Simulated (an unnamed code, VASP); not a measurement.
# One calculation of PtS2, two programs

```
S Pt
1.0
     3.52442    0.00000    0.00000
    -1.76221    3.05223    0.00000
     0.00000    0.00000   28.72000
S Pt
2 1
Direct
  0.33333 0.66667 0.24286
  0.66667 0.33333 0.33026
  0.00000 0.00000 0.28656
```

Alike in both runs: functional revPBE; dispersion D3(BJ); k mesh 12 × 12 × 1; occupations gaussian, width 0.03 eV; no spin polarisation.

The unnamed code relaxed the structure, and its values are those at the end. VASP's run is a single point on that final structure, the one shown.

|  | VASP | unnamed code |
| --- | --- | --- |
| version | VASP 6.6.1 | unnamed code |
| potentials or method | VASP PAW PBE potentials, release 64 (S, Pt) | scalar-relativistic, plane waves, PAW |
| plane-wave cutoff (eV) | 400 | 420 |
| valence electrons in the cell | 22 | 30 |

```csv
,VASP,unnamed code,unnamed code less VASP
gap on the k mesh at the Fermi level (eV),1.87,1.86,-0.005
least direct gap on the mesh (eV),2.03,2.02,-0.006
rms of the force components (eV/Å),0.022,0.000,-0.0223
```

VASP's potentials were made for PBE, not for revPBE. VASP's potentials hold 22 valence electrons a cell and the unnamed code's 30, so a difference there can come from the potentials and not from the codes. The unnamed code's warnings: slab cell height set, structure snapped to symmetry.

Spin-orbit coupling is off throughout.

Time and hardware:

|  | unnamed code | VASP |
| --- | --- | --- |
| wall time | 5.2 s | not given |
| run on | 4 threads | 1 core |
| processor | AMD EPYC 9R45 (Zen 5) | Intel Xeon 8259CL |
| launch command | `dft run input.yaml --threads 4 --pin off --max-ram 12288MiB --backend cpu --events-out ev --progress --plain --runs-dir out` | `mpirun -np 1 vasp_std > vasp.out` |

Each run was timed once on a shared host, so it is rough. The unnamed code's time covers its whole relaxation, of 5 steps. The unnamed code was a development build. These times show the scale of the cost.
